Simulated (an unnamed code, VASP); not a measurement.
## Two plane-wave programs on KBr

```
CELL_PARAMETERS angstrom
0.00000 3.29250 3.29250
3.29250 0.00000 3.29250
3.29250 3.29250 0.00000
ATOMIC_POSITIONS crystal
K 0.98292 0.98292 0.01708
Br 0.50000 0.50000 0.50000
```

Change from the starting cell: all K atoms moved +0.113 Å, as atom 1 towards its neighbour atom 2 (Br) at 3.292 Å.

Alike in both runs: task single point; functional r2SCAN; k mesh 6 × 6 × 6; occupations gaussian, width 0.05 eV; no spin polarisation.

|  | VASP | unnamed code |
| --- | --- | --- |
| version | VASP 6.6.1 | unnamed code |
| potentials or method | VASP PAW PBE potentials, release 64 (K_sv, Br) | scalar-relativistic, plane waves, PAW |
| plane-wave cutoff (eV) | 520 | 500 |
| valence electrons in the cell | 16 | 16 |

|  | VASP | unnamed code | unnamed code less VASP |
| --- | --- | --- | --- |
| gap on the k mesh at the Fermi level (eV) | 5.10 | 5.10 | -0.002 |
| least direct gap on the mesh (eV) | 5.10 | 5.10 | -0.002 |
| pressure (GPa) | 0.3 | 0.3 | 0.00 |
| traceless stress, the component that is largest in VASP (GPa) | 0.20 | 0.19 | -0.003 |
| rms of the force components (eV/Å) | 0.093 | 0.092 | -0.0012 |

VASP's potentials were made for PBE, not for r2SCAN. Atom by atom the forces differ by 0.001 eV/Å (rms over components). With one functional, cell and mesh, what is left measures potentials, basis and numerics.

Time and hardware:

|  | VASP | unnamed code |
| --- | --- | --- |
| wall time | not given | 7 s |
| run on | 1 core | 1 thread |
| processor | Intel Xeon Platinum 8375C (Ice Lake) | Arm Neoverse V1 |
| launch command | `mpirun -np 1 vasp_std > vasp.out` | `dft run input.yaml --threads 1 --pin off --max-ram 2560MiB --backend cpu --events-out ev --progress --plain --runs-dir out` |

Each run was timed once on a host shared with other jobs, which can slow it. A run may also have computed things that aren't shown. The unnamed code was a development build. These times show the scale of the cost.
